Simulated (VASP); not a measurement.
A run of VASP 6.6.1 is set up as follows.

File INCAR:

```
SYSTEM = Nb
PREC = Accurate
ENCUT = 500
EDIFF = 1E-6
ISMEAR = -1
SIGMA = 0.1
LREAL = .FALSE.
LASPH = .TRUE.
NELM = 200
ALGO = Normal
ISIF = 2
LWAVE = .FALSE.
LCHARG = .FALSE.
MAGMOM = 0 0 0
LORBIT = 11
LSORBIT = .TRUE.
GGA_COMPAT = .FALSE.
LORBMOM = .TRUE.
LMAXMIX = 4
GGA = CA
NBANDS = 24
```

The input KPOINTS:

```
regular mesh
0
G
  13 13 13
  0 0 0
```

Contents of POSCAR:

```
Nb
1.0
    0.0000000000      2.0711543911      2.0711543911
    2.0711543911      0.0000000000      2.0711543911
    2.0711543911      2.0711543911      0.0000000000
Nb
1
Direct
    0.0000000000      0.0000000000      0.0000000000
```

Potentials or basis: VASP PAW LDA potentials, release 64 (Nb_sv).

Launch:

```bash
$ cat potpaw_LDA.64/Nb_sv/POTCAR > POTCAR
$ mpirun -np 1 vasp_ncl > vasp.out
```

(1) What does it give for the net moment?

(2) Estimate the pressure.

Answers

(1) 0.00 μB per cell.

(2) -0.2 GPa.

Time and hardware: the LDA single point with spin-orbit coupling behind this took 60 s (wall time) on one MPI rank of Intel Xeon (Emerald Rapids). The host was shared with other jobs, which can slow a run.
